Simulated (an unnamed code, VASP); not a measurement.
Two plane-wave programs on Si3N4

```
Si N
1.0
     7.60150    0.00000    0.00000
    -3.80075    6.58309    0.00000
     0.00000    0.00000    2.90610
Si N
6 8
Direct
  0.76797 0.17408 0.25000
  0.59389 0.76797 0.75000
  0.82592 0.59389 0.25000
  0.23203 0.82592 0.75000
  0.40611 0.23203 0.25000
  0.17408 0.40611 0.75000
  0.02995 0.32988 0.25000
  0.70007 0.02995 0.75000
  0.67012 0.70007 0.25000
  0.97005 0.67012 0.75000
  0.29993 0.97005 0.25000
  0.32988 0.29993 0.75000
  0.66667 0.33333 0.25000
  0.33333 0.66667 0.75000
```

Alike in both runs: functional PBE; k mesh 4 × 4 × 10; occupations fermi-dirac, width 0.02 eV; no spin polarisation.

The unnamed code relaxed the structure, and its values are those at the end. VASP's run is a single point on that final structure, the one shown.

```csv
,VASP,unnamed code
version,VASP 6.6.1,unnamed code
potentials or method,"VASP PAW PBE potentials, release 64 (Si, N)","plane-wave PAW, scalar-relativistic"
plane-wave cutoff (eV),520,420
valence electrons in the cell,64,64
```

```csv
,VASP,unnamed code,unnamed code less VASP
gap on the k mesh at the Fermi level (eV),4.33,4.34,+0.012
pressure (GPa),5.4,5.7,+0.29
rms of the force components (eV/Å),0.007,0.007,+0.0005
```

With one functional, cell and mesh, what is left measures potentials, basis and numerics. The unnamed code's warnings: stress scf threshold loose.

Run times:

- unnamed code: 23 s of wall time on 1 thread of an Intel Xeon Platinum 8259CL (Skylake/Cascade Lake), started by `dft run input.yaml --threads 1 --pin off --max-ram 2560MiB --backend cpu --events-out ev --progress --plain --runs-dir out`.

Each time is that of a single run on a host shared with other jobs, which can slow it. The unnamed code's time covers its whole relaxation, of 2 steps. The unnamed code was a development build.
